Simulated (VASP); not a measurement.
# SbAsF2 (P-4m2) in VASP: relaxation of cell and atoms with PBE

Aim: the relaxation of cell and atoms of SbAsF2 with PBE.

Program: VASP 6.6.1. These are calculated values, not measurements. Logs are shortened: lines on timing, memory, paths and dates and some standing lists are left out, and cuts for length are marked.

## 1. The cell of the first run

Symmetry: P-4m2, No. 115, tetragonal system. Conventional cell: a = 4.115 Å, b = 4.115 Å, c = 5.797 Å, α = 90.00°, β = 90.00°, γ = 90.00°. Sb (site symmetry -4m2) has 4 F at 2.46 Å within 3.3 Å. Within 3.4 Å of As (site symmetry -4m2) lie 4 F at 2.57 Å. F (site symmetry 2mm) has 2 Sb at 2.46 Å and 2 As at 2.57 Å within 3.3 Å.

The cell was generated, and may not be a known phase.

## 2. Relaxation of cell and atoms, PBE

File INCAR:

```
SYSTEM = SbAsF2
ALGO = Normal ; EDIFF = 1E-7
EDIFFG = -0.04 ; ENCUT = 700
GGA = PE ; GGA_COMPAT = .FALSE.
IBRION = 2 ; ISIF = 3
ISMEAR = 0 ; LASPH = .TRUE.
LCHARG = .FALSE. ; LREAL = .FALSE.
LWAVE = .FALSE. ; NELM = 120
NELMIN = 4 ; NSW = 90
PREC = Accurate ; SIGMA = 0.1
```

File KPOINTS:

```
k-points
0
G
  4 4 4
  0 0 0
```

File POSCAR:

```
SbAsF2
1.0
    4.1145113300      0.0000000000      0.0000000000
    0.0000000000      4.1145113300      0.0000000000
    0.0000000000      0.0000000000      5.7970139900
Sb As F
1 1 2
Direct
    0.0000000000      0.0000000000      0.0000000000
    0.5000000000      0.5000000000      0.5000000000
    0.0000000000      0.5000000000      0.2333653700
    0.5000000000      0.0000000000      0.7666346300
```

Potentials or basis: VASP PAW PBE potentials, release 64 (Sb_d_GW, As_d, F).

Started as:

```
$ cat potpaw_PBE.64/Sb_d_GW/POTCAR potpaw_PBE.64/As_d/POTCAR potpaw_PBE.64/F/POTCAR > POTCAR
$ mpirun -np 1 vasp_std > vasp.out
```

OUTCAR:

```text
SYSTEM = SbAsF2
   EDIFF = 1E-7
   EDIFFG = -0.04
   ENCUT = 700
   GGA = PE
   IBRION = 2
   ISIF = 3
   ISMEAR = 0
   LASPH = .TRUE.
   LREAL = .FALSE.
   NELM = 120
   NELMIN = 4
   NSW = 90
   PREC = Accurate

 ion  position               nearest neighbor table
   1  0.000  0.000  0.000-   3 2.46   4 2.46   3 2.46   4 2.46
   2  0.500  0.500  0.500-
   3  0.000  0.500  0.233-   1 2.46   1 2.46
   4  0.500  0.000  0.767-   1 2.46   1 2.46

  LATTYP: Found a simple tetragonal cell.
 ALAT       =     4.1145113300
 C/A-ratio  =     1.4089191948

  Lattice vectors:

 A1 = (   4.1145113300,   0.0000000000,   0.0000000000)
 A2 = (   0.0000000000,   4.1145113300,   0.0000000000)
 A3 = (   0.0000000000,   0.0000000000,   5.7970139900)

Analysis of symmetry for initial positions (statically):
=====================================================================
 Subroutine PRICEL returns:
 Original cell was already a primitive cell.

 Routine SETGRP: Setting up the symmetry group for a
 simple tetragonal supercell.

 Subroutine GETGRP returns: Found  8 space group operations
 (whereof  8 operations were pure point group operations)
 out of a pool of 16 trial point group operations.

The static configuration has the point symmetry D_2d.

Analysis of symmetry for dynamics (positions and initial velocities):
=====================================================================
 Subroutine PRICEL returns:
 Original cell was already a primitive cell.

 Routine SETGRP: Setting up the symmetry group for a
 simple tetragonal supercell.

 Subroutine GETGRP returns: Found  8 space group operations
 (whereof  8 operations were pure point group operations)
 out of a pool of 16 trial point group operations.

The dynamic configuration has the point symmetry D_2d.

 Subroutine INISYM returns: Found  8 space group operations
 (whereof  8 operations are pure point group operations),
 and found     1 'primitive' translations

----------------------------------------------------------------------------------------

                                     Primitive cell

  volume of cell :      98.1388

  direct lattice vectors                    reciprocal lattice vectors
     4.114511330  0.000000000  0.000000000     0.243042228  0.000000000  0.000000000
     0.000000000  4.114511330  0.000000000     0.000000000  0.243042228  0.000000000
     0.000000000  0.000000000  5.797013990     0.000000000  0.000000000  0.172502602

  length of vectors
     4.114511330  4.114511330  5.797013990     0.243042228  0.243042228  0.172502602

  position of ions in fractional coordinates (direct lattice)
     0.000000000  0.000000000  0.000000000
     0.500000000  0.500000000  0.500000000
     0.000000000  0.500000000  0.233365370
     0.500000000  0.000000000  0.766634630

  ion indices of the primitive-cell ions
   primitive index   ion index
                 1           1
                 2           2
                 3           3
                 4           4

----------------------------------------------------------------------------------------

 KPOINTS: k-points

Automatic generation of k-mesh.
 Grid dimensions read from file:
 generate k-points for:    4    4    4

 Generating k-lattice:

  Cartesian coordinates                     Fractional coordinates (reciprocal lattice)
     0.060760557  0.000000000  0.000000000     0.250000000  0.000000000  0.000000000
     0.000000000  0.060760557  0.000000000     0.000000000  0.250000000  0.000000000
     0.000000000  0.000000000  0.043125651     0.000000000  0.000000000  0.250000000

  Length of vectors
     0.060760557  0.060760557  0.043125651

  Shift w.r.t. Gamma in fractional coordinates (k-lattice)
     0.000000000  0.000000000  0.000000000

 Subroutine IBZKPT returns following result:
 ===========================================

 Found     18 irreducible k-points:

 Following reciprocal coordinates:
            Coordinates               Weight
  0.000000  0.000000  0.000000      1.000000
  0.250000  0.000000  0.000000      4.000000
  0.500000  0.000000  0.000000      2.000000
  0.250000  0.250000  0.000000      4.000000
  0.500000  0.250000  0.000000      4.000000
  0.500000  0.500000  0.000000      1.000000
[... 10 lines left out ...]
  0.500000  0.250000  0.500000      4.000000
  0.500000  0.500000  0.500000      1.000000
   k-points           NKPTS =     18   k-points in BZ     NKDIM =     18   number of bands    NBANDS=     26
   number of dos      NEDOS =    301   number of ions     NIONS =      4
   total plane-waves  NPLWV =  64800
   dimension x,y,z NGX =    36 NGY =   36 NGZ =   50
   dimension x,y,z NGXF=    72 NGYF=   72 NGZF=  100
   ions per type =               1   1   2
   NGX,Y,Z   is equivalent  to a cutoff of  14.55, 14.55, 14.34 a.u.
   NGXF,Y,Z  is equivalent  to a cutoff of  29.09, 29.09, 28.68 a.u.
 SYSTEM =  SbAsF2
   PREC   = accura    normal or accurate (medium, high low for compatibility)
   ISTART =      0    job   : 0-new  1-cont  2-samecut
   ICHARG =      2    charge: 1-file 2-atom 10-const
   ISPIN  =      1    spin polarized calculation?
   LNONCOLLINEAR =      F non collinear calculations
   LSORBIT =      F    spin-orbit coupling
   LASPH  =      T    aspherical Exc in radial PAW
   ENCUT  =  700.0 eV  51.45 Ry    7.17 a.u.   8.88  8.88 12.51*2*pi/ulx,y,z
   NELM   =    120;   NELMIN=  4; NELMDL= -5     # of ELM steps
   EDIFF  = 0.1E-06   stopping-criterion for ELM
   LREAL  =      F    real-space projection
   EDIFFG = -.4E-01   stopping-criterion for IOM
   NSW    =     90    number of steps for IOM
   IBRION =      2    ionic relax: 0-MD 1-quasi-New 2-CG
   NFREE  =      1    steps in history (QN), initial steepest desc. (CG)
   ISIF   =      3    stress and relaxation
   ISYM   =      2    0-nonsym 1-usesym 2-fastsym
   POTIM  = 0.5000    time-step for ionic-motion
   TEBEG  =    0.0;   TEEND  =   0.0 temperature during run
   PSTRESS=    0.0 pullay stress
   NELECT =      44.0000    total number of electrons
   NUPDOWN=      -1.0000    fix difference up-down
   EMIN   =  10.00;   EMAX   =-10.00  energy-range for DOS
   EFERMI =   0.00;   METHOD = LEGACY
   ISMEAR =     0;   SIGMA  =   0.10  broadening in eV -4-tet -1-fermi 0-gaus
   EFERMI_NEDOS =   21; number of points for ismear=-14 and -15
   IALGO  =     38    algorithm
   IMIX   =      4    mixing-type and parameters
     AMIX     =   0.40;   BMIX     =  1.00
     AMIX_MAG =   1.60;   BMIX_MAG =  1.00
  volume/ion in A,a.u.               =      24.53       165.57
  Fermi-wavevector in a.u.,A,eV,Ry     =   1.252984  2.367796 21.360715  1.569968
  Thomas-Fermi vector in A             =   2.386858
   LORBIT       =      0    0 simple, 1 ext, 2 COOP (PROOUT), +10 PAW based schemes
   GGA     = PE    functional components
   LHFCALC =     F    Hartree Fock is set to
   AEXX    =    0.0000 exact exchange contribution
   IVDW    =     0    specifies the selected vdW correction
   LEPSILON=     F    determine dielectric tensor
   LRPA    =     F    only Hartree local field effects (RPA)
 conjugate gradient relaxation of ions
 non-spin polarized calculation
 Gauss-broadening in eV      SIGMA  =   0.10
  energy-cutoff  :      700.00
  volume of cell :       98.14
 maximum number of plane-waves:      4160
 NGX is ok and might be reduce to    36

--------------------------------------- Ionic step        1  -------------------------------------------

 number of electron      44.0000003 magnetization

 Free energy of the ion-electron system (eV)
  ---------------------------------------------------
  ext. energy  EPLUGINS =         0.00000000
  ---------------------------------------------------
  free energy    TOTEN  =       -13.60093616 eV

  energy without entropy =      -13.58489503  energy(sigma->0) =      -13.59291560

------------------------ aborting loop because EDIFF is reached ----------------------------------------

  FORCE on cell =-STRESS in cart. coord.  units (eV):
  Direction    XX          YY          ZZ          XY          YZ          ZX
  --------------------------------------------------------------------------------------
  -------------------------------------------------------------------------------------
  Total       -2.5970294     -2.5970294     -3.3069779      0.0000000      0.0000000      0.0000000
  in kB      -42.3981175    -42.3981175    -53.9884684      0.0000000      0.0000000      0.0000000
  external PRESSURE =     -46.2615678 kB  Pullay stress =       0.0000000 kB
[... 95 lines left out ...]
  FREE ENERGIE OF THE ION-ELECTRON SYSTEM (eV)
  ---------------------------------------------------
  free  energy   TOTEN  =       -13.8053749595 eV

  energy  without entropy=      -13.7908956349  energy(sigma->0) =      -13.79813530

 E-fermi :   2.9220     XC(G=0):  -9.7466

 val. band max:        2.8296017087   @ k =   0.2500   0.2500   0.0000
 cond. band min:       2.9286936710   @ k =   0.5000   0.5000   0.5000
 fundamental gap:      0.0990919623
 Fermi energy:         2.9219557288

 k-point     1 :       0.0000    0.0000    0.0000
  band No.  band energies     occupation
      1     -33.3882      2.00000
      2     -33.3859      2.00000
      3     -33.3294      2.00000
      4     -33.3294      2.00000
      5     -33.3104      2.00000
      6     -27.2212      2.00000
[... 511 lines left out ...]
     25       4.0957      0.00000
     26       4.0957      0.00000

[... ionic steps 4 to 18 ...]

--------------------------------------- Ionic step       19  -------------------------------------------

 number of electron      43.9999997 magnetization

------------------------ aborting loop because EDIFF is reached ----------------------------------------

  FORCE on cell =-STRESS in cart. coord.  units (eV):
  Direction    XX          YY          ZZ          XY          YZ          ZX
  --------------------------------------------------------------------------------------
  -------------------------------------------------------------------------------------
  Total       -0.1159193     -0.1159193      0.5417955      0.0000000     -0.0000000      0.0000000
  in kB       -2.5988027     -2.5988027     12.1465549      0.0000000     -0.0000000      0.0000000
  external PRESSURE =       2.3163165 kB  Pullay stress =       0.0000000 kB
[... 61 lines left out ...]
  energy  without entropy=      -14.7143029102  energy(sigma->0) =      -14.72327679

--------------------------------------- Ionic step       21  -------------------------------------------

 number of electron      44.0000002 magnetization

 Free energy of the ion-electron system (eV)
  ---------------------------------------------------
  ext. energy  EPLUGINS =         0.00000000
  ---------------------------------------------------
  free energy    TOTEN  =       -14.73471118 eV

  energy without entropy =      -14.71560562  energy(sigma->0) =      -14.72515840

 E-fermi :   3.4059     XC(G=0): -10.1904

 val. band max:        3.3958797403   @ k =   0.2500   0.0000   0.5000
 cond. band min:       3.4325625946   @ k =   0.5000   0.2500   0.2500
 fundamental gap:      0.0366828543
 Fermi energy:         3.4059294173

 k-point     1 :       0.0000    0.0000    0.0000
  band No.  band energies     occupation
      1     -32.6845      2.00000
      2     -32.6816      2.00000
      3     -32.6598      2.00000
      4     -32.6592      2.00000
      5     -32.6592      2.00000
      6     -26.6010      2.00000
[... 542 lines left out ...]
  FREE ENERGIE OF THE ION-ELECTRON SYSTEM (eV)
  ---------------------------------------------------
  free  energy   TOTEN  =       -14.7347111783 eV

  energy  without entropy=      -14.7156056195  energy(sigma->0) =      -14.72515840

 reached required accuracy - stopping structural energy minimisation
```

It took 21 min on 1 thread of Intel Xeon Platinum 8259CL at 2.50GHz (Skylake/Cascade Lake), shared host; peak memory 0.31 GiB.

What came out:

```
Free energy                           : -14.7347 eV
Relaxed volume                        : 18.04 Å³/atom
Relaxed cell                          : a = 4.698 Å, b = 4.698 Å, c = 3.269 Å, α = 90.00°, β = 90.00°, γ = 90.00°
Space group after relaxing (to 0.1 Å) : P4/mmm (No. 123)
Energy gained by relaxing             : 283.4 meV/atom
Ionic steps                           : 21
Pressure after relaxing               : 0.0 GPa
Largest force after relaxing          : 0.013 eV/Å
Band gap on the k mesh                : zero (bands 22 and 23 overlap by 0.59 eV)
```

Forces in eV/Å, atoms in the order of the input:
```
Sb   0.000  0.000  0.000
As   0.000  0.000  0.000
F    0.000  0.000  0.013
F    0.000  0.000 -0.013
```

Step by step:
```tsv
step	energy change (eV)	largest force (eV/Å)	pressure (GPa)	volume (Å³)
1	0.0000	0.4434	-4.63	98.14
2	-0.1978	0.4044	-0.69	88.41
3	-0.2044	0.3906	0.36	86.60
4	-0.2351	0.4516	0.44	86.53
5	-0.3406	0.5151	0.62	86.26
6	-0.5302	0.4625	0.86	85.34
7	-0.7323	0.2386	0.44	81.90
8	-0.9420	0.0167	1.50	67.90
9	-0.8491	0.2698	-0.49	78.61
10	-1.0864	0.1122	-0.49	73.87
11	-1.0968	0.0730	-0.12	71.63
12	-1.1021	0.0876	-0.28	72.34
13	-1.1007	0.0948	-0.37	72.88
14	-1.0698	0.1191	3.67	68.95
15	-1.1022	0.0994	0.29	72.15
16	-1.1099	0.0927	0.24	72.03
17	-1.1252	0.0504	0.15	71.67
18	-1.1104	0.0571	0.37	70.93
19	-1.1273	0.0206	0.23	71.46
20	-1.1313	0.0072	0.07	71.76
21	-1.1338	0.0130	-0.03	72.15
```

Final structure:
```xyz
4
Lattice="4.6980 0.0000 0.0000 0.0000 4.6980 0.0000 0.0000 0.0000 3.2690" Properties=species:S:1:pos:R:3 pbc="T T T"
Sb    0.0000    0.0000    0.0000
As    2.3490    2.3490    1.6345
F     0.0000    2.3490    3.2431
F     2.3490    0.0000    0.0259
```

Caveat: the k points lie up to 0.48 Å⁻¹ apart in the final cell, too coarse for converged energies and pressures of a metal; the volume moved by over 15 % at a fixed basis, so the end points are rough; spin-orbit coupling is left out, which moves the levels of the heavy elements.

The gap in the log of VASP goes by the Fermi energy; the results here count the filled bands.